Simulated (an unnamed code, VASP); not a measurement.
## Two plane-wave programs on Al3C

File INCAR:

```
SYSTEM = Al3C
ALGO     = Normal         ! electronic algorithm
DIPOL    = 0.5 0.5 0.339
EDIFF    = 1E-6           ! SCF threshold, eV
ENCUT    = 520            ! plane-wave cutoff, eV
GGA      = PE             ! functional
GGA_COMPAT= .FALSE.      
IDIPOL   = 3            
ISIF     = 2              ! what is computed and relaxed
ISMEAR   = 0              ! smearing method
ISPIN    = 2              ! spin polarisation
LASPH    = .TRUE.         ! aspherical terms in the spheres
LCHARG   = .TRUE.         ! write CHGCAR
LDIPOL   = .TRUE.       
LELF     = .TRUE.         ! ELF
LORBIT   = 11             ! projections on sites
LREAL    = .FALSE.        ! projectors in reciprocal space
LVACPOTAV= .TRUE.       
LVHAR    = .TRUE.       
LWAVE    = .FALSE.        ! write WAVECAR
MAGMOM   = 0 0 0 2        ! initial moments
NBANDS   = 18             ! bands
NELM     = 200            ! most SCF steps
NELMDL   = -8           
PREC     = Accurate       ! precision mode
SIGMA    = 0.1            ! smearing width, eV
```

KPOINTS

```
k-points
0
G
  9 9 1
  0 0 0
```

POSCAR

```
Al3C
1.0
    2.8567582918      0.0000000000      0.0000000000
   -1.4283791459      2.4740252532      0.0000000000
    0.0000000000      0.0000000000     21.6013782090
Al C
3 1
Direct
    0.6666666667      0.3333333333      0.1851733700
    0.3333333333      0.6666666667      0.2916813796
    0.0000000000      0.0000000000      0.3981865474
    0.6666666667     -0.6666666667      0.4796628302
```

Input for the unnamed code:

```yaml
crystal:
  lattice:
    - [2.8567582918, 0.0, 0.0]
    - [-1.4283791459, 2.4740252532, 0.0]
    - [0.0, 0.0, 21.601378209]
  atoms:
    - { symbol: Al, position: [0.6666666667, 0.3333333333, 0.18517337] }
    - { symbol: Al, position: [0.3333333333, 0.6666666667, 0.2916813796] }
    - { symbol: Al, position: [0.0, 0.0, 0.3981865474] }
    - { symbol: C, position: [0.6666666667, -0.6666666667, 0.4796628302], spin: 2.0 }
basis:
  ecutwfc: 420
kpoints:
  mp_grid: { grid: [9, 9, 1] }
hamiltonian:
  xc: pbe
  pseudopotentials: { kind: paw, paw: { folder: soft_1 } }
scf:
  occupations: { method: gaussian, width: 0.1 }
output:
  forces: true
  eigenvalues: true
  populations: true
magnetization:
  spin_polarized: true
efield:
  axis: 3
  dipole_correction: true
  ramp_width: 0.04
```

Alike in both runs: task single point; functional PBE; k mesh 9 × 9 × 1; occupations gaussian, width 0.1 eV; collinear spin.

|  | VASP | unnamed code |
| --- | --- | --- |
| version | VASP 6.6.1 | unnamed code |
| potentials or method | VASP PAW PBE potentials, release 64 (Al, C) | scalar-relativistic, plane waves, PAW |
| plane-wave cutoff (eV) | 520 | 420 |
| valence electrons in the cell | 13 | 13 |

VASP gave:

| Item | Value |
| --- | --- |
| gap on the k mesh at the Fermi level (eV) | none |
| rms of the force components (eV/Å) | 0.821 |
| net moment per atom (μB) | 0.00 |
| work function, face that differs most (eV) | 6.75 |

Estimate the unnamed code's values.

gap on the k mesh at the Fermi level (eV): none; rms of the force components (eV/Å): 0.823; net moment per atom (μB): 0.00; work function, face that differs most (eV): 6.75.

Atom by atom the forces differ by 0.002 eV/Å (rms over components). A gap of «none» marks a metal or a gap that the smearing closes. With one functional, cell and mesh, what is left measures potentials, basis and numerics. The unnamed code's warnings: seeded moment not kept.

Cost of the runs:

|  | unnamed code | VASP |
| --- | --- | --- |
| wall time | 12 s | not given |
| run on | 1 thread | 1 core |
| processor | Arm Neoverse V2 | Intel Xeon 8259CL |
| launch command | `dft run input.yaml --threads 1 --pin off --max-ram 3072MiB --backend cpu --events-out ev --progress --plain --runs-dir out` | `mpirun -np 1 vasp_std > vasp.out` |

Each run was timed once on a shared host, so it is rough. A run may also have computed things that aren't shown. The unnamed code was a development build.
